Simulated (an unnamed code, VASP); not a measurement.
## BiTe: VASP beside the unnamed code

```xyz
2
Lattice="0.0000 3.1764 3.1764 3.1764 0.0000 3.1764 3.1764 3.1764 0.0000" Properties=species:S:1:pos:R:3 pbc="T T T"
Bi    0.0000    0.0000    0.0000
Te    3.1764    3.1764    3.1764
```

Alike in both runs: functional LDA; k mesh 9 × 9 × 9; occupations fermi-dirac, width 0.1 eV; no spin polarisation.

The unnamed code relaxed the structure, and its values are those at the end. VASP's run is a single point on that final structure, the one shown.

|  | VASP | unnamed code |
| --- | --- | --- |
| version | VASP 6.6.1 | unnamed code |
| potentials or method | VASP PAW LDA potentials, release 64 (Bi_d, Te), cutoff 520 eV | PAW plane waves |
| valence electrons in the cell | 21 | 31 |

|  | VASP | unnamed code | unnamed code less VASP |
| --- | --- | --- | --- |
| gap on the k mesh at the Fermi level (eV) | none | none | - |
| pressure (GPa) | 0.0 | 0.0 | -0.05 |

LDA's correlation is that of Perdew and Zunger in VASP and of Perdew and Wang (1992) in the unnamed code. A gap of «none» marks a metal or a gap that the smearing closes. VASP's potentials hold 21 valence electrons a cell and the unnamed code's 31, so a difference there can come from the potentials and not from the codes.

Neither program's run includes spin-orbit coupling.

How long it took:

- unnamed code: 7.2 s of wall time on 2 threads of an Arm Neoverse V1, started by `dft run input.yaml --threads 2 --pin off --max-ram 5632MiB --backend cpu --events-out ev --progress --plain --runs-dir out`.

Each run was timed once on a host shared with other jobs, which can slow it. The unnamed code's time covers its whole relaxation, of 5 steps. The unnamed code was a development build. These times show the scale of the cost.
